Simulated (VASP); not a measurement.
# Te2Mo in VASP: single point with LDA

Aim: the single point of Te2Mo with LDA.

Everything below comes from runs of VASP 6.6.1. Logs are shortened: lines on timing, memory, paths and dates and some standing lists are left out, and cuts for length are marked.

**1. The cell of the first run**

The cell holds a sheet with vacuum, 3 atoms: a = 3.467 Å, b = 3.467 Å, c = 31.040 Å, α = 90.00°, β = 90.00°, γ = 120.00°.

**2. Single point, LDA**

Contents of INCAR:

```
PREC = Accurate ; ENCUT = 400
EDIFF = 1E-6 ; ISMEAR = 0
SIGMA = 0.03 ; LREAL = F
LASPH = T ; NELM = 120
ALGO = Normal ; ISIF = 2
LWAVE = F ; LCHARG = F
LDIPOL = T ; IDIPOL = 3
DIPOL = 0.5 0.5 0.284 ; NBANDS = 20
GGA_COMPAT = F ; NELMDL = -8
```

Contents of KPOINTS:

```
Automatic mesh
0
Gamma
  12 12 1
```

Contents of POSCAR:

```
Te2Mo
1.0
    3.4669256052      0.0000000000      0.0000000000
   -1.7334628026      3.0024456471      0.0000000000
    0.0000000000      0.0000000000     31.0400000020
Te Mo
2 1
Direct
    0.6666666667      0.3333333333      0.2260076361
    0.6666666667      0.3333333333      0.3416470030
    0.3333333333      0.6666666667      0.2838273196
```

Potentials or basis: VASP PAW LDA potentials, release 64 (Te, Mo_sv).

Started as:

```bash
cat potpaw_LDA.64/Te/POTCAR potpaw_LDA.64/Mo_sv/POTCAR > POTCAR
mpirun -np 1 vasp_std > vasp.out
```

OUTCAR:

```text
PREC = Accurate
   ENCUT = 400
   EDIFF = 1E-6
   ISMEAR = 0
   LREAL = F
   LASPH = T
   NELM = 120
   ISIF = 2
   NELMDL = -8

 ion  position               nearest neighbor table
   1  0.667  0.333  0.226-   3 2.69   3 2.69   3 2.69   2 3.59
   2  0.667  0.333  0.342-   3 2.69   3 2.69   3 2.69   1 3.59
   3  0.333  0.667  0.284-   2 2.69   2 2.69   2 2.69   1 2.69   1 2.69   1 2.69

  LATTYP: Found a hexagonal cell.
 ALAT       =     3.4669256052
 C/A-ratio  =     8.9531774075

  Lattice vectors:

 A1 = (   3.4669256052,   0.0000000000,   0.0000000000)
 A2 = (  -1.7334628026,   3.0024456471,   0.0000000000)
 A3 = (   0.0000000000,   0.0000000000,  31.0400000020)

Analysis of symmetry for initial positions (statically):
=====================================================================
 Subroutine PRICEL returns:
 Original cell was already a primitive cell.

 Routine SETGRP: Setting up the symmetry group for a
 hexagonal supercell.

 Subroutine GETGRP returns: Found 12 space group operations
 (whereof  6 operations were pure point group operations)
 out of a pool of 24 trial point group operations.

The static configuration has the point symmetry C_3v.
 The point group associated with its full space group is D_3h.

Analysis of symmetry for dynamics (positions and initial velocities):
=====================================================================
 Subroutine PRICEL returns:
 Original cell was already a primitive cell.

 Routine SETGRP: Setting up the symmetry group for a
 hexagonal supercell.

 Subroutine GETGRP returns: Found 12 space group operations
 (whereof  6 operations were pure point group operations)
 out of a pool of 24 trial point group operations.

The dynamic configuration has the point symmetry C_3v.
 The point group associated with its full space group is D_3h.

 Subroutine INISYM returns: Found 12 space group operations
 (whereof  6 operations are pure point group operations),
 and found     1 'primitive' translations

----------------------------------------------------------------------------------------

                                     Primitive cell

  volume of cell :     323.1033

  direct lattice vectors                    reciprocal lattice vectors
     3.466925605  0.000000000  0.000000000     0.288439994  0.166530908  0.000000000
    -1.733462803  3.002445647  0.000000000     0.000000000  0.333061816  0.000000000
     0.000000000  0.000000000 31.040000002     0.000000000  0.000000000  0.032216495

  length of vectors
     3.466925605  3.466925605 31.040000002     0.333061816  0.333061816  0.032216495

  position of ions in fractional coordinates (direct lattice)
     0.666666667  0.333333333  0.226007636
     0.666666667  0.333333333  0.341647003
     0.333333333  0.666666667  0.283827320

  ion indices of the primitive-cell ions
   primitive index   ion index
                 1           1
                 2           2
                 3           3

----------------------------------------------------------------------------------------

 KPOINTS: Automatic mesh

Automatic generation of k-mesh.
 Grid dimensions read from file:
 generate k-points for:   12   12    1

 Generating k-lattice:

  Cartesian coordinates                     Fractional coordinates (reciprocal lattice)
     0.024036666  0.013877576  0.000000000     0.083333333  0.000000000  0.000000000
     0.000000000  0.027755151  0.000000000     0.000000000  0.083333333  0.000000000
     0.000000000  0.000000000  0.032216495     0.000000000  0.000000000  1.000000000

  Length of vectors
     0.027755151  0.027755151  0.032216495

  Shift w.r.t. Gamma in fractional coordinates (k-lattice)
     0.000000000  0.000000000  0.000000000

 Subroutine IBZKPT returns following result:
 ===========================================

 Found     19 irreducible k-points:

 Following reciprocal coordinates:
            Coordinates               Weight
  0.000000  0.000000  0.000000      1.000000
  0.083333 -0.000000  0.000000      6.000000
  0.166667 -0.000000  0.000000      6.000000
  0.250000 -0.000000  0.000000      6.000000
  0.333333 -0.000000  0.000000      6.000000
  0.416667 -0.000000  0.000000      6.000000
[... 11 lines left out ...]
  0.333333  0.250000  0.000000     12.000000
  0.333333  0.333333  0.000000      2.000000
   k-points           NKPTS =     19   k-points in BZ     NKDIM =     19   number of bands    NBANDS=     20
   number of dos      NEDOS =    301   number of ions     NIONS =      3
   total plane-waves  NPLWV = 120960
   dimension x,y,z NGX =    24 NGY =   24 NGZ =  210
   dimension x,y,z NGXF=    48 NGYF=   48 NGZF=  420
   ions per type =               2   1
   NGX,Y,Z   is equivalent  to a cutoff of  11.51, 11.51, 11.25 a.u.
   NGXF,Y,Z  is equivalent  to a cutoff of  23.02, 23.02, 22.49 a.u.
 SYSTEM =  unknown system
   PREC   = accura    normal or accurate (medium, high low for compatibility)
   ISTART =      0    job   : 0-new  1-cont  2-samecut
   ICHARG =      2    charge: 1-file 2-atom 10-const
   ISPIN  =      1    spin polarized calculation?
   LNONCOLLINEAR =      F non collinear calculations
   LSORBIT =      F    spin-orbit coupling
   LASPH  =      T    aspherical Exc in radial PAW
   ENCUT  =  400.0 eV  29.40 Ry    5.42 a.u.   5.65  5.65 50.62*2*pi/ulx,y,z
   NELM   =    120;   NELMIN=  2; NELMDL= -8     # of ELM steps
   EDIFF  = 0.1E-05   stopping-criterion for ELM
   LREAL  =      F    real-space projection
   EDIFFG = 0.1E-04   stopping-criterion for IOM
   NSW    =      0    number of steps for IOM
   IBRION =     -1    ionic relax: 0-MD 1-quasi-New 2-CG
   NFREE  =      0    steps in history (QN), initial steepest desc. (CG)
   ISIF   =      2    stress and relaxation
   ISYM   =      2    0-nonsym 1-usesym 2-fastsym
   POTIM  = 0.5000    time-step for ionic-motion
   TEBEG  =    0.0;   TEEND  =   0.0 temperature during run
   PSTRESS=    0.0 pullay stress
   NELECT =      26.0000    total number of electrons
   NUPDOWN=      -1.0000    fix difference up-down
   EMIN   =  10.00;   EMAX   =-10.00  energy-range for DOS
   EFERMI =   0.00;   METHOD = LEGACY
   ISMEAR =     0;   SIGMA  =   0.03  broadening in eV -4-tet -1-fermi 0-gaus
   EFERMI_NEDOS =   21; number of points for ismear=-14 and -15
   IALGO  =     38    algorithm
   IMIX   =      4    mixing-type and parameters
     AMIX     =   0.40;   BMIX     =  1.00
     AMIX_MAG =   1.60;   BMIX_MAG =  1.00
  volume/ion in A,a.u.               =     107.70       726.80
  Fermi-wavevector in a.u.,A,eV,Ry     =   0.706782  1.335624  6.796665  0.499541
  Thomas-Fermi vector in A             =   1.792655
   LORBIT       =      0    0 simple, 1 ext, 2 COOP (PROOUT), +10 PAW based schemes
   GGA     = CA    functional components
   LHFCALC =     F    Hartree Fock is set to
   AEXX    =    0.0000 exact exchange contribution
   IVDW    =     0    specifies the selected vdW correction
   LEPSILON=     F    determine dielectric tensor
   LRPA    =     F    only Hartree local field effects (RPA)
 non-spin polarized calculation
 Gauss-broadening in eV      SIGMA  =   0.03
  energy-cutoff  :      400.00
  volume of cell :      323.10
 maximum number of plane-waves:      5921
 NGX is ok and might be reduce to    24

 dipolmoment           0.000000      0.000000     -0.000004 electrons x Angstroem

 number of electron      26.0000002 magnetization

 dipolmoment           0.000000      0.000000      0.000002 electrons x Angstroem

 Free energy of the ion-electron system (eV)
  ---------------------------------------------------
  ext. energy  EPLUGINS =         0.00000000
  ---------------------------------------------------
  free energy    TOTEN  =       -20.47006358 eV

  energy without entropy =      -20.47006358  energy(sigma->0) =      -20.47006358

 E-fermi :  -1.8096     XC(G=0):  -2.8168

 val. band max:       -2.1489372800   @ k =   0.3333   0.3333   0.0000
 cond. band min:      -0.9091084754   @ k =   0.3333   0.3333   0.0000
 fundamental gap:      1.2398288046
 Fermi energy:        -1.8095593612

 k-point     1 :       0.0000    0.0000    0.0000
  band No.  band energies     occupation
      1     -62.3690      2.00000
      2     -36.7685      2.00000
      3     -36.5885      2.00000
      4     -36.5885      2.00000
      5     -15.0190      2.00000
      6     -14.0211      2.00000
[... 12 lines left out ...]
     19       2.5418      0.00000
     20       3.0447      0.00000

 k-point     2 :       0.0833   -0.0000    0.0000
  band No.  band energies     occupation
      1     -62.3681      2.00000
      2     -36.7660      2.00000
      3     -36.5992      2.00000
      4     -36.5910      2.00000
      5     -14.9153      2.00000
      6     -13.9499      2.00000
[... 12 lines left out ...]
     19       2.6642      0.00000
     20       3.1637      0.00000

 k-point     3 :       0.1667   -0.0000    0.0000
  band No.  band energies     occupation
      1     -62.3658      2.00000
      2     -36.7593      2.00000
      3     -36.6284      2.00000
      4     -36.5977      2.00000
      5     -14.6135      2.00000
      6     -13.7427      2.00000
[... 12 lines left out ...]
     19       3.0168      0.00000
     20       3.5088      0.00000

 k-point     4 :       0.2500   -0.0000    0.0000
  band No.  band energies     occupation
      1     -62.3626      2.00000
      2     -36.7503      2.00000
      3     -36.6680      2.00000
      4     -36.6069      2.00000
      5     -14.1447      2.00000
      6     -13.4229      2.00000
[... 314 lines left out ...]
 k-point    18 :       0.3333    0.2500    0.0000
  band No.  band energies     occupation
      1     -62.3551      2.00000
      2     -36.7288      2.00000
      3     -36.7193      2.00000
      4     -36.6700      2.00000
      5     -12.5884      2.00000
      6     -12.3844      2.00000
[... 12 lines left out ...]
     19       3.9291      0.00000
     20       4.9997      0.00000

 k-point    19 :       0.3333    0.3333    0.0000
  band No.  band energies     occupation
      1     -62.3547      2.00000
      2     -36.7276      2.00000
      3     -36.7083      2.00000
      4     -36.6875      2.00000
      5     -12.4779      2.00000
      6     -12.3077      2.00000
[... 12 lines left out ...]
     19       3.1009      0.00000
     20       5.1851      0.00000

------------------------ aborting loop because EDIFF is reached ----------------------------------------

 vacuum level on the upper side and lower side of the slab       (xc-potential included)        -0.007        -0.007

  FORCE on cell =-STRESS in cart. coord.  units (eV):
  Direction    XX          YY          ZZ          XY          YZ          ZX
  --------------------------------------------------------------------------------------
  -------------------------------------------------------------------------------------
  Total        0.0345679      0.0345679      0.1241615     -0.0000000     -0.0000000      0.0000000
  in kB        0.1714124      0.1714124      0.6156813     -0.0000000     -0.0000000      0.0000000
  external PRESSURE =       0.3195021 kB  Pullay stress =       0.0000000 kB

 VOLUME and BASIS-vectors are now :
 -----------------------------------------------------------------------------
  energy-cutoff  :      400.00
  volume of cell :      323.10
      direct lattice vectors                 reciprocal lattice vectors
     3.466925605  0.000000000  0.000000000     0.288439994  0.166530908  0.000000000
    -1.733462803  3.002445647  0.000000000     0.000000000  0.333061816  0.000000000
     0.000000000  0.000000000 31.040000002     0.000000000  0.000000000  0.032216495

 POSITION                                       TOTAL-FORCE (eV/Angst)
 -----------------------------------------------------------------------------------
      1.73346      1.00082      7.01528         0.000000      0.000000     -0.059076
      1.73346      1.00082     10.60472         0.000000      0.000000      0.059076
     -0.00000      2.00163      8.81000        -0.000000     -0.000000     -0.000000
 -----------------------------------------------------------------------------------
    total drift:                                0.000000     -0.000000     -0.000047

  FREE ENERGIE OF THE ION-ELECTRON SYSTEM (eV)
  ---------------------------------------------------
  free  energy   TOTEN  =       -20.4700635791 eV

  energy  without entropy=      -20.4700635791  energy(sigma->0) =      -20.47006358

 vacuum level on the upper side and lower side of the slab         3.006         3.006
```

It took 2 min on 1 thread of Intel Xeon 8481C, shared host; peak memory 0.3 GiB.

Results:

* Free energy: -20.4701 eV
* Largest force: 0.059 eV/Å
* Band gap on the k mesh: 1.24 eV

Forces on the atoms (eV/Å):
```
Te   0.000  0.000 -0.059
Te   0.000  0.000  0.059
Mo   0.000  0.000  0.000
```

Levels at points of the mesh, in eV from the valence-band top:
```csv
k point,band 9,band 10,band 11,band 12,band 13,band 14,band 15,band 16,band 17,band 18
"(0.00, 0.00, 0.00)",-1.65,-1.65,-0.82,-0.82,-0.58,3.37,3.37,3.69,3.69,4.39
"(0.50, 0.00, 0.00)",-3.39,-2.32,-1.68,-0.76,-0.14,1.58,1.88,3.44,3.93,4.07
```

Caveat: spin-orbit coupling is left out, which moves the levels of the heavy elements.
